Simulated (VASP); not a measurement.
# YS (I4/mmm) in VASP: single point with LDA

Aim: the single point of YS with LDA.

Everything below comes from runs of VASP 6.6.1. Logs are shortened: lines on timing, memory, paths and dates and some standing lists are left out, and cuts for length are marked.

### Step 1. The cell of the first run

The structure is tetragonal, space group I4/mmm (No. 139). The conventional cell has a = 3.880 Å, b = 3.880 Å, c = 5.432 Å, α = 90.00°, β = 90.00°, γ = 90.00°. Y (site symmetry 4/mmm) has 6 S at 2.72 to 2.74 Å within 3.6 Å. S (site symmetry 4/mmm) has 6 Y at 2.72 to 2.74 Å within 3.6 Å.

### Step 2. Single point, LDA (zz strain of -1 %)

Input file INCAR:

```
SYSTEM = YS
PREC = Accurate
ENCUT = 500
EDIFF = 1E-6
ISMEAR = -1
SIGMA = 0.01
LREAL = .FALSE.
LASPH = .TRUE.
NELM = 120
ALGO = Normal
ISIF = 2
LWAVE = .FALSE.
LCHARG = .FALSE.
NBANDS = 16
GGA_COMPAT = .FALSE.
```

Input file KPOINTS:

```
Automatic mesh
0
G
  8 8 8
  0 0 0
```

Input file POSCAR:

```
YS
1.0
    0.0000000000      2.7436500000      2.7162135000
    2.7436500000      0.0000000000      2.7162135000
    2.7436500000      2.7436500000      0.0000000000
Y S
1 1
Direct
    0.5000000000      0.5000000000      0.5000000000
    0.0000000000      0.0000000000      0.0000000000
```

Potentials or basis: VASP PAW LDA potentials, release 64 (Y_sv, S).

Started as:

```bash
> cat potpaw_LDA.64/Y_sv/POTCAR potpaw_LDA.64/S/POTCAR > POTCAR
> mpirun -np 1 vasp_std > vasp.out
```

OUTCAR:

```text
SYSTEM = YS
   PREC = Accurate
   ENCUT = 500
   EDIFF = 1E-6
   ISMEAR = -1
   LREAL = .FALSE.
   LASPH = .TRUE.
   NELM = 120
   ISIF = 2

 ion  position               nearest neighbor table
   1  0.500  0.500  0.500-   2 2.72   2 2.72   2 2.74   2 2.74   2 2.74   2 2.74
   2  0.000  0.000  0.000-   1 2.72   1 2.72   1 2.74   1 2.74   1 2.74   1 2.74

  LATTYP: Found a body centered tetragonal cell.
 ALAT       =     3.8801070404
 C/A-ratio  =     1.4000714267

  Lattice vectors:

 A1 = (   0.0000000000,  -2.7436500000,  -2.7162135000)
 A2 = (   0.0000000000,   2.7436500000,  -2.7162135000)
 A3 = (   2.7436500000,   0.0000000000,   2.7162135000)

Analysis of symmetry for initial positions (statically):
=====================================================================
 Subroutine PRICEL returns:
 Original cell was already a primitive cell.

 Routine SETGRP: Setting up the symmetry group for a
 body centered tetragonal supercell.

 Subroutine GETGRP returns: Found 16 space group operations
 (whereof 16 operations were pure point group operations)
 out of a pool of 16 trial point group operations.

The static configuration has the point symmetry D_4h.

Analysis of symmetry for dynamics (positions and initial velocities):
=====================================================================
 Subroutine PRICEL returns:
 Original cell was already a primitive cell.

 Routine SETGRP: Setting up the symmetry group for a
 body centered tetragonal supercell.

 Subroutine GETGRP returns: Found 16 space group operations
 (whereof 16 operations were pure point group operations)
 out of a pool of 16 trial point group operations.

The dynamic configuration has the point symmetry D_4h.

 Subroutine INISYM returns: Found 16 space group operations
 (whereof 16 operations are pure point group operations),
 and found     1 'primitive' translations

----------------------------------------------------------------------------------------

                                     Primitive cell

  volume of cell :      40.8932

  direct lattice vectors                    reciprocal lattice vectors
     0.000000000  2.743650000  2.716213500    -0.182238988  0.182238988  0.184079786
     2.743650000  0.000000000  2.716213500     0.182238988 -0.182238988  0.184079786
     2.743650000  2.743650000  0.000000000     0.182238988  0.182238988 -0.184079786

  length of vectors
     3.860755250  3.860755250  3.880107040     0.316713538  0.316713538  0.316713538

  position of ions in fractional coordinates (direct lattice)
     0.500000000  0.500000000  0.500000000
     0.000000000  0.000000000  0.000000000

  ion indices of the primitive-cell ions
   primitive index   ion index
                 1           1
                 2           2

----------------------------------------------------------------------------------------

 KPOINTS: Automatic mesh

Automatic generation of k-mesh.
 Grid dimensions read from file:
 generate k-points for:    8    8    8

 Generating k-lattice:

  Cartesian coordinates                     Fractional coordinates (reciprocal lattice)
    -0.022779874  0.022779874  0.023009973     0.125000000  0.000000000  0.000000000
     0.022779874 -0.022779874  0.023009973     0.000000000  0.125000000  0.000000000
     0.022779874  0.022779874 -0.023009973     0.000000000  0.000000000  0.125000000

  Length of vectors
     0.039589192  0.039589192  0.039589192

  Shift w.r.t. Gamma in fractional coordinates (k-lattice)
     0.000000000  0.000000000  0.000000000

 Subroutine IBZKPT returns following result:
 ===========================================

 Found     59 irreducible k-points:

 Following reciprocal coordinates:
            Coordinates               Weight
  0.000000  0.000000  0.000000      1.000000
  0.125000  0.000000  0.000000      8.000000
  0.250000  0.000000  0.000000      8.000000
  0.375000  0.000000  0.000000      8.000000
  0.500000  0.000000  0.000000      4.000000
  0.125000  0.125000  0.000000      2.000000
[... 16 lines left out ...]
  0.250000  0.000000  0.125000     16.000000
  0.375000  0.000000  0.125000     16.000000
 [... further k-points ...]
   k-points           NKPTS =     59   k-points in BZ     NKDIM =     59   number of bands    NBANDS=     16
   number of dos      NEDOS =    301   number of ions     NIONS =      2
   total plane-waves  NPLWV =  21952
   dimension x,y,z NGX =    28 NGY =   28 NGZ =   28
   dimension x,y,z NGXF=    56 NGYF=   56 NGZF=   56
   ions per type =               1   1
   NGX,Y,Z   is equivalent  to a cutoff of  12.06, 12.06, 12.00 a.u.
   NGXF,Y,Z  is equivalent  to a cutoff of  24.11, 24.11, 23.99 a.u.
 SYSTEM =  YS
   PREC   = accura    normal or accurate (medium, high low for compatibility)
   ISTART =      0    job   : 0-new  1-cont  2-samecut
   ICHARG =      2    charge: 1-file 2-atom 10-const
   ISPIN  =      1    spin polarized calculation?
   LNONCOLLINEAR =      F non collinear calculations
   LSORBIT =      F    spin-orbit coupling
   LASPH  =      T    aspherical Exc in radial PAW
   ENCUT  =  500.0 eV  36.75 Ry    6.06 a.u.   7.04  7.04  7.07*2*pi/ulx,y,z
   NELM   =    120;   NELMIN=  2; NELMDL= -5     # of ELM steps
   EDIFF  = 0.1E-05   stopping-criterion for ELM
   LREAL  =      F    real-space projection
   EDIFFG = 0.1E-04   stopping-criterion for IOM
   NSW    =      0    number of steps for IOM
   IBRION =     -1    ionic relax: 0-MD 1-quasi-New 2-CG
   NFREE  =      0    steps in history (QN), initial steepest desc. (CG)
   ISIF   =      2    stress and relaxation
   ISYM   =      2    0-nonsym 1-usesym 2-fastsym
   POTIM  = 0.5000    time-step for ionic-motion
   TEBEG  =    0.0;   TEEND  =   0.0 temperature during run
   PSTRESS=    0.0 pullay stress
   NELECT =      17.0000    total number of electrons
   NUPDOWN=      -1.0000    fix difference up-down
   EMIN   =  10.00;   EMAX   =-10.00  energy-range for DOS
   EFERMI =   0.00;   METHOD = LEGACY
   ISMEAR =    -1;   SIGMA  =   0.01  broadening in eV -4-tet -1-fermi 0-gaus
   EFERMI_NEDOS =   21; number of points for ismear=-14 and -15
   IALGO  =     38    algorithm
   IMIX   =      4    mixing-type and parameters
     AMIX     =   0.40;   BMIX     =  1.00
     AMIX_MAG =   1.60;   BMIX_MAG =  1.00
  volume/ion in A,a.u.               =      20.45       137.98
  Fermi-wavevector in a.u.,A,eV,Ry     =   1.221820  2.308906 20.311390  1.492845
  Thomas-Fermi vector in A             =   2.356989
   LORBIT       =      0    0 simple, 1 ext, 2 COOP (PROOUT), +10 PAW based schemes
   GGA     = CA    functional components
   LHFCALC =     F    Hartree Fock is set to
   AEXX    =    0.0000 exact exchange contribution
   IVDW    =     0    specifies the selected vdW correction
   LEPSILON=     F    determine dielectric tensor
   LRPA    =     F    only Hartree local field effects (RPA)
 non-spin polarized calculation
  energy-cutoff  :      500.00
  volume of cell :       40.89
 maximum number of plane-waves:      1049
   NGX = 15   NGY = 15   NGZ = 15

 number of electron      16.9999998 magnetization

 Free energy of the ion-electron system (eV)
  ---------------------------------------------------
  ext. energy  EPLUGINS =         0.00000000
  ---------------------------------------------------
  free energy    TOTEN  =       -16.02271279 eV

  energy without entropy =      -16.02207448  energy(sigma->0) =      -16.02239364

 E-fermi :   6.7300     XC(G=0): -10.8308

 val. band max:        6.6916883906   @ k =   0.1250   0.0000   0.0000
 cond. band min:       6.7356194199   @ k =   0.3750   0.1250   0.0000
 fundamental gap:      0.0439310292
 Fermi energy:         6.7300235594

 k-point     1 :       0.0000    0.0000    0.0000
  band No.  band energies     occupation
      1     -36.3299      2.00000
      2     -16.3913      2.00000
      3     -16.3901      2.00000
      4     -16.3901      2.00000
      5      -8.2941      2.00000
      6       3.3892      2.00000
[... 8 lines left out ...]
     15      13.6089      0.00000
     16      19.4064      0.00000

 k-point     2 :       0.1250    0.0000    0.0000
  band No.  band energies     occupation
      1     -36.3252      2.00000
      2     -16.4646      2.00000
      3     -16.3958      2.00000
      4     -16.3955      2.00000
      5      -8.1108      2.00000
      6       2.5703      2.00000
[... 8 lines left out ...]
     15      14.3158      0.00000
     16      18.1249      0.00000

 k-point     3 :       0.2500    0.0000    0.0000
  band No.  band energies     occupation
      1     -36.3138      2.00000
      2     -16.6352      2.00000
      3     -16.4093      2.00000
      4     -16.4068      2.00000
      5      -7.6508      2.00000
      6       1.1624      2.00000
[... 8 lines left out ...]
     15      15.0323      0.00000
     16      16.5362      0.00000

 k-point     4 :       0.3750    0.0000    0.0000
  band No.  band energies     occupation
      1     -36.3024      2.00000
      2     -16.7960      2.00000
      3     -16.4228      2.00000
      4     -16.4179      2.00000
      5      -7.1505      2.00000
      6       0.0454      2.00000
[... 8 lines left out ...]
     15      14.3193      0.00000
     16      14.3928      0.00000
[... 324 lines left out ...]
 k-point    22 :       0.1250    0.0000    0.1250
  band No.  band energies     occupation
      1     -36.3237      2.00000
      2     -16.4595      2.00000
      3     -16.4113      2.00000
      4     -16.4088      2.00000
      5      -8.0734      2.00000
      6       2.0989      2.00000
[... 8 lines left out ...]
     15      14.5379      0.00000
     16      17.8105      0.00000

 k-point    23 :       0.2500    0.0000    0.1250
  band No.  band energies     occupation
      1     -36.3147      2.00000
      2     -16.5814      2.00000
      3     -16.4286      2.00000
      4     -16.4206      2.00000
      5      -7.7588      2.00000
      6       1.2225      2.00000
[... 8 lines left out ...]
     15      15.3567      0.00000
     16      16.3632      0.00000

 k-point    24 :       0.3750    0.0000    0.1250
  band No.  band energies     occupation
      1     -36.3033      2.00000
      2     -16.7332      2.00000
      3     -16.4407      2.00000
      4     -16.4394      2.00000
      5      -7.3321      2.00000
      6       0.4139      2.00000
[... 8 lines left out ...]
     15      14.3867      0.00000
     16      14.7399      0.00000

 [... further k-points ...]

------------------------ aborting loop because EDIFF is reached ----------------------------------------

  FORCE on cell =-STRESS in cart. coord.  units (eV):
  Direction    XX          YY          ZZ          XY          YZ          ZX
  --------------------------------------------------------------------------------------
  -------------------------------------------------------------------------------------
  Total       -0.9108018     -0.9108018     -0.2969861      0.0000000      0.0000000     -0.0000000
  in kB      -35.6847883    -35.6847883    -11.6357774      0.0000000      0.0000000     -0.0000000
  external PRESSURE =     -27.6684513 kB  Pullay stress =       0.0000000 kB

 VOLUME and BASIS-vectors are now :
 -----------------------------------------------------------------------------
  energy-cutoff  :      500.00
  volume of cell :       40.89
      direct lattice vectors                 reciprocal lattice vectors
     0.000000000  2.743650000  2.716213500    -0.182238988  0.182238988  0.184079786
     2.743650000  0.000000000  2.716213500     0.182238988 -0.182238988  0.184079786
     2.743650000  2.743650000  0.000000000     0.182238988  0.182238988 -0.184079786

 POSITION                                       TOTAL-FORCE (eV/Angst)
 -----------------------------------------------------------------------------------
      2.74365      2.74365      2.71621        -0.000000      0.000000      0.000000
      0.00000      0.00000      0.00000         0.000000      0.000000      0.000000
 -----------------------------------------------------------------------------------
    total drift:                                0.000000      0.000000      0.000000

  FREE ENERGIE OF THE ION-ELECTRON SYSTEM (eV)
  ---------------------------------------------------
  free  energy   TOTEN  =       -16.0227127924 eV

  energy  without entropy=      -16.0220744810  energy(sigma->0) =      -16.02239364
```

Wall time 30 s (1 thread of Intel Xeon 8481C, shared host); peak memory 0.18 GiB.

Results:

* Free energy: -16.0227 eV
* Pressure: -2.8 GPa
* Band gap on the k mesh: zero (an odd number of electrons rules out a gap without spin polarisation)

Stress tensor (GPa, compression positive):
```
-3.57  0.00  0.00
 0.00 -3.57  0.00
 0.00  0.00 -1.16
```

Caveat: the cell differs from its parent crystal (zz strain of -1 %); an odd number of electrons without spin polarisation forces a metal; a magnetic or distorted state may lie lower.

The gap in the log of VASP goes by the Fermi energy; the results here count the filled bands.